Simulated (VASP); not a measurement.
Input of a VASP 6.6.1 run:

File INCAR:

```
PREC = Accurate
ENCUT = 500
EDIFF = 1E-6
ISMEAR = -1
SIGMA = 0.15
LREAL = F
LASPH = T
NELM = 120
ALGO = Normal
ISIF = 2
LWAVE = F
LCHARG = F
GGA = PE
NBANDS = 48
GGA_COMPAT = F
```

File KPOINTS:

```
regular mesh
0
Gamma
  6 6 6
```

File POSCAR:

```
Nb2Te6Mo
1.0
    6.2630232754      0.0000000000      0.0000000000
   -3.1315116377      5.4239372610      0.0000000000
    0.0000000000      0.0000000000      7.7773036027
Nb Te Mo
2 6 1
Direct
    0.3333333333      0.6666666667      0.0000000000
    0.6666666667      0.3333333333      0.0000000000
    0.6708220976      0.0000000000      0.7614223126
    0.3291779024      0.3291779024      0.7614223126
    0.0000000000      0.6708220976      0.7614223126
    0.3291779024      0.0000000000      0.2385776874
    0.0000000000      0.3291779024      0.2385776874
    0.6708220976      0.6708220976      0.2385776874
    0.0000000000      0.0000000000      0.0000000000
```

Potentials or basis: VASP PAW PBE potentials, release 64 (Nb_sv, Te, Mo_sv).

Command:

```bash
$ cat potpaw_PBE.64/Nb_sv/POTCAR potpaw_PBE.64/Te/POTCAR potpaw_PBE.64/Mo_sv/POTCAR > POTCAR
$ mpirun -np 1 vasp_std > vasp.out
```

Task: Predict the largest force.

Result: 0.006 eV/Å.

Task: What does it give for the pressure?

Result: -0.1 GPa.

Forces in eV/Å, atoms in the order of the input:
```
Nb   0.000  0.000  0.000
Nb   0.000  0.000  0.000
Te  -0.006  0.000  0.002
Te   0.003  0.005  0.002
Te   0.003 -0.005  0.002
Te   0.006  0.000 -0.002
Te  -0.003  0.005 -0.002
Te  -0.003 -0.005 -0.002
Mo   0.000  0.000  0.000
```

Caveat: this functional lacks dispersion, which binds layers or chains, so the pressure and a relaxed spacing across them are unreliable.

Time and hardware: the PBE single point behind this (9 atoms in its input) took 16 min (wall time) on one MPI rank of virtual AMD Turin. The host was shared with other jobs, which can slow a run.
